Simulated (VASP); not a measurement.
TaTi4, 5 atoms in the cell. Symmetry: P6/mmm, No. 191, hexagonal system. Conventional cell: a = 4.742 Å, b = 4.742 Å, c = 4.969 Å, α = 90.00°, β = 90.00°, γ = 120.00°. Within 3.3 Å of Ti (site symmetry -6m2) lie 5 Ti at 2.48 to 2.74 Å. Within 3.3 Å of Ti (site symmetry -6m2) lie 5 Ti at 2.48 to 2.74 Å and 3 Ta at 2.74 Å. Within 3.7 Å of Ta (site symmetry 6/mmm) lie 18 Ti at 2.74 to 3.70 Å. The cell was generated, and may not be a known phase.

- Program: VASP 6.6.1
- Task: single point
- Functional: PBE
- Potentials or basis: VASP PAW PBE potentials, release 64 (Ti_sv, Ta_pv)
- Cutoff: 500 eV
- k mesh: 5 × 5 × 3
- Occupations: gaussian, width 0.2 eV
- Spin: no spin polarisation
- Dipole correction: no
- Further INCAR settings: ALGO = Normal; EDIFF = 1e-06; NBANDS = 38

Potentials or basis: VASP PAW PBE potentials, release 64 (Ti_sv, Ta_pv).

Command:

```sh
$ cat potpaw_PBE.64/Ti_sv/POTCAR potpaw_PBE.64/Ta_pv/POTCAR > POTCAR
$ mpirun -np 1 vasp_std > vasp.out
```

Hardware: 1 thread of Intel Xeon 8481C, on a shared host.

Task: How long does it take, and how much memory?

Result: Run time: 39 s on 1 thread of Intel Xeon 8481C, on a shared host, peak memory 0.21 GiB. Counts: scf iterations 17, k points 10.
